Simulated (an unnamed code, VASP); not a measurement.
Two plane-wave programs on Nb2Te6Mo

Contents of INCAR:

```
SYSTEM = Nb2Te6Mo
PREC     = Accurate       ! precision mode
ENCUT    = 500            ! plane-wave cutoff, eV
EDIFF    = 1E-6           ! SCF threshold, eV
ISMEAR   = 0              ! smearing method
SIGMA    = 0.1            ! smearing width, eV
LREAL    = .FALSE.        ! projectors in reciprocal space
LASPH    = .TRUE.         ! aspherical terms in the spheres
NELM     = 120            ! most SCF steps
ALGO     = Normal         ! electronic algorithm
ISIF     = 2              ! what is computed and relaxed
LWAVE    = .FALSE.        ! write WAVECAR
LCHARG   = .FALSE.        ! write CHGCAR
GGA      = PS             ! functional
NBANDS   = 48             ! bands
GGA_COMPAT= .FALSE.
```

File KPOINTS:

```
regular mesh
0
G
  6 6 6
  0 0 0
```

File POSCAR:

```
Nb2Te6Mo
1.0
    6.2677079203      0.0000000289      0.0000000000
   -3.1338539851      5.4279942680      0.0000000000
    0.0000000000      0.0000000000      7.8393761000
Nb Te Mo
2 6 1
Direct
    0.3333333333      0.6666666667      0.0000000000
    0.6666666667      0.3333333333      0.0000000000
    0.6709380000      0.0000000000      0.7639830000
    0.3290620000      0.3290620000      0.7639830000
    0.0000000000      0.6709380000      0.7639830000
    0.3290620000      0.0000000000      0.2360170000
    0.0000000000      0.3290620000      0.2360170000
    0.6709380000      0.6709380000      0.2360170000
    0.0000000000      0.0000000000      0.0000000000
```

Input for the unnamed code:

```yaml
crystal:
  lattice:
    - [6.2677079203, 2.89e-08, 0.0]
    - [-3.1338539851, 5.427994268, 0.0]
    - [0.0, 0.0, 7.8393761]
  atoms:
    - { symbol: Nb, position: [0.3333333333, 0.6666666667, 0.0] }
    - { symbol: Nb, position: [0.6666666667, 0.3333333333, 0.0] }
    - { symbol: Te, position: [0.670938, 0.0, 0.763983] }
    - { symbol: Te, position: [0.329062, 0.329062, 0.763983] }
    - { symbol: Te, position: [0.0, 0.670938, 0.763983] }
    - { symbol: Te, position: [0.329062, 0.0, 0.236017] }
    - { symbol: Te, position: [0.0, 0.329062, 0.236017] }
    - { symbol: Te, position: [0.670938, 0.670938, 0.236017] }
    - { symbol: Mo, position: [0.0, 0.0, 0.0] }
basis:
  ecutwfc: 420
kpoints:
  mp_grid: { grid: [6, 6, 6] }
  band_path:
    path:
      - [[0.0, 0.0, 0.0], [0.5, 0.0, 0.0], [0.33333333, 0.33333333, 0.0], [0.0, 0.0, 0.0], [0.0, 0.0, 0.5], [0.5, 0.0, 0.5], [0.33333333, 0.33333333, 0.5], [0.0, 0.0, 0.5]]
      - [[0.5, 0.0, 0.5], [0.5, 0.0, 0.0]]
      - [[0.33333333, 0.33333333, 0.5], [0.33333333, 0.33333333, 0.0], [0.33333333, 0.33333333, -0.5]]
    npoints: 14
hamiltonian:
  xc: pbesol
scf:
  occupations: { method: gaussian, width: 0.1 }
  n_extra_bands: 22
output:
  forces: true
  stress: true
  eigenvalues: true
  populations: true
  dos: { projected: true, de: 0.02, nscf_kmesh: { grid: [8, 8, 8] } }
  bader: true
  write_density: true
  write_potential: true
  elf: true
  volumetric_format: npy
```

Alike in both runs: task single point; functional PBEsol; k mesh 6 × 6 × 6; occupations gaussian, width 0.1 eV; no spin polarisation.

|  | VASP | unnamed code |
| --- | --- | --- |
| version | VASP 6.6.1 | unnamed code |
| potentials or method | VASP PAW PBE potentials, release 64 (Nb_sv, Te, Mo_sv) | scalar-relativistic, plane waves, PAW |
| plane-wave cutoff (eV) | 500 | 420 |
| valence electrons in the cell | 76 | 136 |

VASP gave:

```
gap on the k mesh at the Fermi level (eV)                     : none
pressure (GPa)                                                : -3.0
traceless stress, the component that is largest in VASP (GPa) : 0.30
rms of the force components (eV/Å)                            : 0.137
```

Q: What did the unnamed code give for the same quantities?

A: gap on the k mesh at the Fermi level (eV): none; pressure (GPa): -3.0; traceless stress, the component that is largest in VASP (GPa): 0.26; rms of the force components (eV/Å): 0.143.

VASP's potentials were made for PBE, not for PBEsol. Atom by atom the forces differ by 0.006 eV/Å (rms over components). A gap of «none» marks a metal or a gap that the smearing closes. VASP's potentials hold 76 valence electrons a cell and the unnamed code's 136, so a difference there can come from the potentials and not from the codes.

Spin-orbit coupling is off throughout.

Run times:

|  | unnamed code | VASP |
| --- | --- | --- |
| wall time | 91 s | not given |
| run on | 4 threads | 1 core |
| processor | Arm Neoverse V1 | virtual AMD Turin |
| launch command | `dft run input.yaml --threads 4 --pin off --max-ram 8192MiB --backend cpu --events-out ev --progress --plain --runs-dir out` | `mpirun -np 1 vasp_std > vasp.out` |

Each time is that of a single run on a host shared with other jobs, which can slow it. A run may also have computed things that aren't shown. The unnamed code was a development build. These times show the scale of the cost.
